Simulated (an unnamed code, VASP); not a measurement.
InSe in VASP and in the unnamed code

```xyz
4
Lattice="5.8791 -2.0549 0.0681 5.8791 2.0549 0.0681 -1.6833 0.0000 4.3859" Properties=species:S:1:pos:R:3 pbc="T T T"
In   -0.2936    0.0000    4.2484
In   10.3685    0.0000    0.2738
Se    3.4374    0.0000    1.5859
Se    6.6375    0.0000    2.9363
```

Alike in both runs: task single point; functional PBE; k mesh 6 × 6 × 6; occupations fermi-dirac, width 0.02 eV; no spin polarisation.

|  | VASP | unnamed code |
| --- | --- | --- |
| version | VASP 6.6.1 | unnamed code |
| potentials or method | VASP PAW PBE potentials, release 64 (In_d, Se) | plane waves, PAW |
| plane-wave cutoff (eV) | 520 | 420 |
| valence electrons in the cell | 38 | 58 |

```tsv
	VASP	unnamed code	unnamed code less VASP
gap on the k mesh at the Fermi level (eV)	0.98	0.99	+0.007
pressure (GPa)	2.6	2.5	-0.06
traceless stress, the component that is largest in VASP (GPa)	0.08	0.07	-0.010
rms of the force components (eV/Å)	0.106	0.099	-0.0063
```

Atom by atom the forces differ by 0.008 eV/Å (rms over components). VASP's potentials hold 38 valence electrons a cell and the unnamed code's 58, so a difference there can come from the potentials and not from the codes.

How long it took:

|  | VASP | unnamed code |
| --- | --- | --- |
| wall time | not given | 16 s |
| run on | 1 core | 4 threads |
| processor | Intel Xeon 6975P-C (Granite Rapids) | Intel Xeon at 2.5 GHz (Skylake/Cascade Lake) |
| launch command | `mpirun -np 1 vasp_std > vasp.out` | `dft run input.yaml --threads 4 --pin off --max-ram 4608MiB --backend cpu --events-out ev --progress --plain --runs-dir out` |

Each time is that of a single run on a host shared with other jobs, which can slow it. A run may also have computed things that aren't shown. The unnamed code was a development build.
